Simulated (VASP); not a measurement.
# SiC: single point with r2SCAN

The system is SiC.

```
CELL_PARAMETERS angstrom
0.00000 2.17818 2.16728
2.17818 0.00000 2.16728
2.17818 2.17818 0.00000
ATOMIC_POSITIONS crystal
Si 0.00000 0.00000 0.00000
C 0.75000 0.75000 0.75000
```

This cell differs from its parent crystal: z stretched by -0.5 %, x and y held.

```
Program             : VASP 6.6.1
Task                : single point
Functional          : r2SCAN
Potentials or basis : VASP PAW PBE potentials, release 64 (Si, C)
Cutoff              : 660 eV
k mesh              : 8 × 8 × 8
Occupations         : gaussian, width 0.01 eV
Spin                : no spin polarisation
```

```
Pressure               : 0.8 GPa
Band gap on the k mesh : 1.67 eV (least direct gap 5.06 eV)
```

Stress tensor (GPa, compression positive):
```
0.29 0.00 0.00
0.00 0.29 0.00
0.00 0.00 1.68
```

Levels at points of the mesh, in eV from the valence-band top:
| k point | band 2 | band 3 | band 4 | band 5 | band 6 | band 7 |
| --- | --- | --- | --- | --- | --- | --- |
| (0.00, 0.00, 0.00) | -0.04 | -0.04 | 0.00 | 6.89 | 7.86 | 7.88 |
| (0.50, 0.00, 0.00) | -8.88 | -1.16 | -1.10 | 6.03 | 7.72 | 7.80 |
| (0.50, 0.50, 0.00) | -8.05 | -3.41 | -3.41 | 1.67 | 4.76 | 15.17 |
| (0.50, 0.00, 0.50) | -8.11 | -3.35 | -3.35 | 1.71 | 4.85 | 15.11 |

Wall time 90 s on 1 thread of Intel Xeon 8481C, with other jobs on the host, peak memory 0.17 GiB.

Caveat: the cell differs from its parent crystal (z stretched by -0.5 %, x and y held); the PAW data sets were made with another functional, which shifts forces and pressure a little. A k mesh can miss the band edges.
